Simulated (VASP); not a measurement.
# AlP (F-43m) in VASP: elastic constants with r2SCAN

Aim: the elastic constants of AlP with r2SCAN.

All numbers are computed with VASP 6.6.1; they aren't measurements. Logs are shortened: lines on timing, memory, paths and dates and some standing lists are left out, and cuts for length are marked.

### Step 1. The cell of the first run

The structure is cubic, space group F-43m (No. 216). Conventional cell: a = 5.250 Å, b = 5.250 Å, c = 5.250 Å, α = 90.00°, β = 90.00°, γ = 90.00°. Al (site symmetry -43m) has 4 P at 2.27 Å within 3.0 Å. P (site symmetry -43m) has 4 Al at 2.27 Å within 3.0 Å.

### Step 2. Elastic constants, r2SCAN

Contents of INCAR:

```
PREC     = Accurate       # precision mode
ENCUT    = 550            # plane-wave cutoff, eV
EDIFF    = 1E-8           # SCF threshold, eV
ISMEAR   = 0              # smearing method
SIGMA    = 0.01           # smearing width, eV
LREAL    = F              # projectors in reciprocal space
LASPH    = T              # aspherical terms in the spheres
NELM     = 120            # most SCF steps
ALGO     = Normal         # electronic algorithm
ISIF     = 3              # what is computed and relaxed
LWAVE    = F              # write WAVECAR
LCHARG   = F              # write CHGCAR
METAGGA  = R2SCAN         # meta-GGA
LMIXTAU  = T            
IBRION   = 6              # ionic algorithm
NFREE    = 2            
POTIM    = 0.015          # step
NSW      = 1              # ionic steps
GGA_COMPAT= F
```

Contents of KPOINTS:

```
regular mesh
0
Gamma
  8 8 8
```

Contents of POSCAR:

```
AlP
1.0
    0.0000000000      2.6248091728      2.6248091728
    2.6248091728      0.0000000000      2.6248091728
    2.6248091728      2.6248091728      0.0000000000
Al P
1 1
Direct
    0.0000000000      0.0000000000      0.0000000000
    0.7500000000      0.7500000000      0.7500000000
```

Potentials or basis: VASP PAW PBE potentials, release 64 (Al, P).

Command:

```bash
cat potpaw_PBE.64/Al/POTCAR potpaw_PBE.64/P/POTCAR > POTCAR
mpirun -np 1 vasp_std > vasp.out
```

OUTCAR:

```text
PREC = Accurate
   ENCUT = 550
   EDIFF = 1E-8
   ISMEAR = 0
   LREAL = F
   LASPH = T
   NELM = 120
   ISIF = 3
   METAGGA = R2SCAN
   IBRION = 6
   NFREE = 2
   POTIM = 0.015
   NSW = 1

 ion  position               nearest neighbor table
   1  0.000  0.000  0.000-   2 2.27   2 2.27   2 2.27   2 2.27
   2  0.750  0.750  0.750-   1 2.27   1 2.27   1 2.27   1 2.27

  LATTYP: Found a face centered cubic cell.
 ALAT       =     5.2496183456

  Lattice vectors:

 A1 = (   0.0000000000,   2.6248091728,   2.6248091728)
 A2 = (   2.6248091728,   0.0000000000,   2.6248091728)
 A3 = (   2.6248091728,   2.6248091728,   0.0000000000)

Analysis of symmetry for initial positions (statically):
=====================================================================
 Subroutine PRICEL returns:
 Original cell was already a primitive cell.

 Routine SETGRP: Setting up the symmetry group for a
 face centered cubic supercell.

 Subroutine GETGRP returns: Found 24 space group operations
 (whereof 24 operations were pure point group operations)
 out of a pool of 48 trial point group operations.

The static configuration has the point symmetry T_d .

Analysis of symmetry for dynamics (positions and initial velocities):
=====================================================================
 Subroutine PRICEL returns:
 Original cell was already a primitive cell.

 Routine SETGRP: Setting up the symmetry group for a
 face centered cubic supercell.

 Subroutine GETGRP returns: Found 24 space group operations
 (whereof 24 operations were pure point group operations)
 out of a pool of 48 trial point group operations.

The dynamic configuration has the point symmetry T_d .

 Subroutine INISYM returns: Found 24 space group operations
 (whereof 24 operations are pure point group operations),
 and found     1 'primitive' translations

[... 599 lines left out ...]
      3       2.6231      2.00000
      4       3.8047      2.00000
      5       9.9557      0.00000
      6      10.7866      0.00000
      7      13.3389      0.00000
      8      14.3606      0.00000

 [... further k-points ...]

------------------------ aborting loop because EDIFF is reached ----------------------------------------

  FORCE on cell =-STRESS in cart. coord.  units (eV):
  Direction    XX          YY          ZZ          XY          YZ          ZX
  --------------------------------------------------------------------------------------
  -------------------------------------------------------------------------------------
  Total        3.2923423      3.2974187      3.2974187      0.0000000     -0.2121623      0.0000000
  in kB      145.8452762    146.0701495    146.0701495      0.0000000     -9.3984360      0.0000000
  external PRESSURE =     145.9951917 kB  Pullay stress =       0.0000000 kB
[... 17 lines left out ...]
  FREE ENERGIE OF THE ION-ELECTRON SYSTEM (eV)
  ---------------------------------------------------
  free  energy   TOTEN  =       -17.0104829241 eV

  energy  without entropy=      -17.0104829241  energy(sigma->0) =      -17.01048292

 INTERNAL STRAIN TENSORS FROM STRAINED CELLS
 ============================================

 INTERNAL STRAIN TENSOR FOR ION    1 for displacements in x,y,z  (eV/Angst):
          X           Y           Z          XY          YZ          ZX
  --------------------------------------------------------------------------------
  x    -0.00000     0.00000    -0.00000     0.00000   -14.10776    -0.00000
  y     0.00000     0.00000    -0.00000     0.00000     0.00000   -14.10770
  z     0.00000     0.00000     0.00000   -14.10748     0.00000     0.00000

 INTERNAL STRAIN TENSORS FROM DISPLACED ATOMS
 ============================================

 INTERNAL STRAIN TENSOR FOR ION    1 for displacements in x,y,z  (eV/Angst):
          X           Y           Z          XY          YZ          ZX
  --------------------------------------------------------------------------------
  x     0.00000     0.00000     0.00000     0.00000   -14.10593     0.00000
  y     0.00000     0.00000     0.00000     0.00000     0.00000   -14.10593
  z     0.00000     0.00000     0.00000   -14.10593     0.00000     0.00000

 INTERNAL STRAIN TENSOR FOR ION    2 for displacements in x,y,z  (eV/Angst):
          X           Y           Z          XY          YZ          ZX
  --------------------------------------------------------------------------------
  x     0.00000    -0.00000    -0.00000     0.00000    14.14394     0.00000
  y    -0.00000     0.00000    -0.00000     0.00000     0.00000    14.14394
  z    -0.00000    -0.00000     0.00000    14.14394     0.00000     0.00000

 Eigenvectors and eigenvalues of the dynamical matrix
 ----------------------------------------------------

   1 f  =   15.316634 THz    96.237250 2PiTHz  510.907917 cm-1    63.344480 meV
             X         Y         Z           dx          dy          dz
      0.000000  0.000000  0.000000     0.000000    0.000000    0.729979
      3.937214  3.937214  3.937214     0.000000   -0.000000   -0.683469
[... 21 lines left out ...]
   6 f/i=    0.024246 THz     0.152340 2PiTHz    0.808749 cm-1     0.100272 meV
             X         Y         Z           dx          dy          dz
      0.000000  0.000000  0.000000     0.628933   -0.259643   -0.064492
      3.937214  3.937214  3.937214     0.671732   -0.277312   -0.068881

--------------------------------------------------------------------------------------------------------

 ELASTIC MODULI CONTR FROM IONIC RELAXATION (kBar)
 Direction    XX          YY          ZZ          XY          YZ          ZX
 --------------------------------------------------------------------------------
 XX          -0.0000     -0.0000     -0.0000      0.0000     -0.0000      0.0000
 YY          -0.0000     -0.0000     -0.0000      0.0000      0.0000     -0.0000
 ZZ          -0.0000     -0.0000     -0.0000     -0.0000      0.0000      0.0000
 XY           0.0000      0.0000     -0.0000   -638.3763     -0.0000      0.0000
 YZ          -0.0000      0.0000      0.0000     -0.0000   -638.3763      0.0000
 ZX           0.0000     -0.0000      0.0000      0.0000      0.0000   -638.3763
 --------------------------------------------------------------------------------

 TOTAL ELASTIC MODULI (kBar)
 Direction    XX          YY          ZZ          XY          YZ          ZX
 --------------------------------------------------------------------------------
 XX        1722.6895   1110.0023   1110.0023     -0.0000     -0.0000     -0.0000
 YY        1110.0023   1722.6895   1110.0023      0.0000      0.0000     -0.0000
 ZZ        1110.0023   1110.0023   1722.6895     -0.0000     -0.0000      0.0000
 XY          -0.0000      0.0000     -0.0000    685.3607     -0.0000      0.0000
 YZ          -0.0000      0.0000     -0.0000     -0.0000    685.3607      0.0000
 ZX          -0.0000     -0.0000      0.0000      0.0000      0.0000    685.3607
 --------------------------------------------------------------------------------
```

It took 13 min on 1 thread of Intel Xeon 6975P-C (Granite Rapids), shared host; peak memory 0.25 GiB.

Results:

- Elastic constants C11, C12, C44: 187, 126, 69 GPa
- Voigt bulk modulus: 146 GPa
- Highest phonon frequency at Γ, LO-TO splitting left out: 511 cm⁻¹

Phonon frequencies in cm⁻¹ (negative: imaginary):
```tsv
q point	frequencies
(0.000, 0.000, 0.000)	-1 -1 -1 511 511 511
```

Elastic tensor in Voigt notation (GPa, in the Cartesian axes of the cell as first typed):
```
187 126 126   0   0   0
126 187 126   0   0   0
126 126 187   0   0   0
  0   0   0  69   0   0
  0   0   0   0  69   0
  0   0   0   0   0  69
```

Clamped-ion elastic tensor (GPa):
```
187 126 126   0   0   0
126 187 126   0   0   0
126 126 187   0   0   0
  0   0   0 132   0   0
  0   0   0   0 132   0
  0   0   0   0   0 132
```

On the elastic constants: the cell is under a pressure of 14.6 GPa, the mean of the first three numbers on the first "in kB" line of OUTCAR. That line isn't among those quoted here. With IBRION = 6, VASP's tables follow a convention in which the nine constants of the upper-left block (C11, C12, …, C33) lack the cell's pressure, while stability, moduli and sound speeds follow from the slopes of stress against strain, which include it. So 14.6 GPa was added to those nine, and the others, such as C44, are unchanged. That makes C11 187 GPa in place of 172, and the Voigt bulk modulus 146 GPa in place of 131. The table in the OUTCAR excerpt is as VASP printed it.

Caveat: the cell is under stress, which shifts elastic constants; the PAW data sets were made with another functional, which shifts forces and pressure a little.
